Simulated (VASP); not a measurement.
Write the native input for VASP 6.6.1 that does the following.

```
Task                               : single point
Functional                         : PBE-based screened hybrid with 40 % exact exchange
Potentials or basis                : VASP PAW PBE potentials, release 64 (O, Ba_sv, S)
Cutoff                             : 520 eV
k mesh                             : 4 × 4 × 2
Occupations                        : gaussian, width 0.01 eV
Spin                               : no spin polarisation
Dipole correction                  : no
Grid for exact exchange (PRECFOCK) : Normal
Share of exact exchange            : 0.4
Further INCAR settings             : ALGO = Normal; EDIFF = 1e-06; NBANDS = 24
Screening parameter                : 0.3 1/Å
```

Ba2SO:

```
O Ba S
1.0
     4.29302    0.00000    0.00000
     0.00000    4.29302    0.00000
     0.00000    0.00000    6.07753
O Ba S
1 2 1
Direct
  0.00000 0.00000 0.00000
  0.00000 0.00000 0.50000
  0.50000 0.50000 0.00000
  0.50000 0.50000 0.50000
```

These files were run (other wordings do the same):

POSCAR

```
Ba2SO
1.0
    4.2930151414      0.0000000000      0.0000000000
    0.0000000000      4.2930151414      0.0000000000
    0.0000000000      0.0000000000      6.0775336327
O Ba S
1 2 1
Direct
    0.0000000000      0.0000000000      0.0000000000
    0.0000000000      0.0000000000      0.5000000000
    0.5000000000      0.5000000000      0.0000000000
    0.5000000000      0.5000000000      0.5000000000
```

INCAR.step1

```
SYSTEM = Ba2SO
ALGO = Normal
EDIFF = 1E-5
ENCUT = 520
GGA = PE
GGA_COMPAT = .FALSE.
ISIF = 2
ISMEAR = 0
LASPH = .TRUE.
LREAL = .FALSE.
LWAVE = .TRUE.
NBANDS = 24
NELM = 120
PREC = Accurate
SIGMA = 0.01
```

INCAR.step2

```
SYSTEM = Ba2SO
AEXX = 0.4
ALGO = Normal
EDIFF = 1E-6
ENCUT = 520
GGA = PE
GGA_COMPAT = .FALSE.
HFSCREEN = 0.3
ISIF = 2
ISMEAR = 0
ISTART = 1
LASPH = .TRUE.
LCHARG = .TRUE.
LELF = .TRUE.
LHFCALC = .TRUE.
LREAL = .FALSE.
LVHAR = .TRUE.
LWAVE = .FALSE.
NBANDS = 24
NELM = 120
PREC = Accurate
PRECFOCK = Normal
SIGMA = 0.01
```

KPOINTS

```
k-points
0
G
  4 4 2
  0 0 0
```

Potentials or basis: VASP PAW PBE potentials, release 64 (O, Ba_sv, S).

The run is started by

```sh
$ cat potpaw_PBE.64/O/POTCAR potpaw_PBE.64/Ba_sv/POTCAR potpaw_PBE.64/S/POTCAR > POTCAR
$ cp INCAR.step1 INCAR
$ mpirun -np 1 vasp_std > vasp.out
$ cp INCAR.step2 INCAR
$ mpirun -np 1 vasp_std > vasp.out
```

Results of the run:

```yaml
Pressure: 0.3 GPa
Band_gap_on_the_k_mesh: 3.02 eV
```

Caveat: the k points lie up to 0.52 Å⁻¹ apart; the PAW data sets were made with another functional, which shifts forces and pressure a little; spin-orbit coupling is left out, which moves the levels of the heavy elements.

It took 18 min on 1 thread of Intel(R) Xeon(R) Platinum 8488C (Sapphire Rapids), on a shared host, peak memory 0.37 GiB.
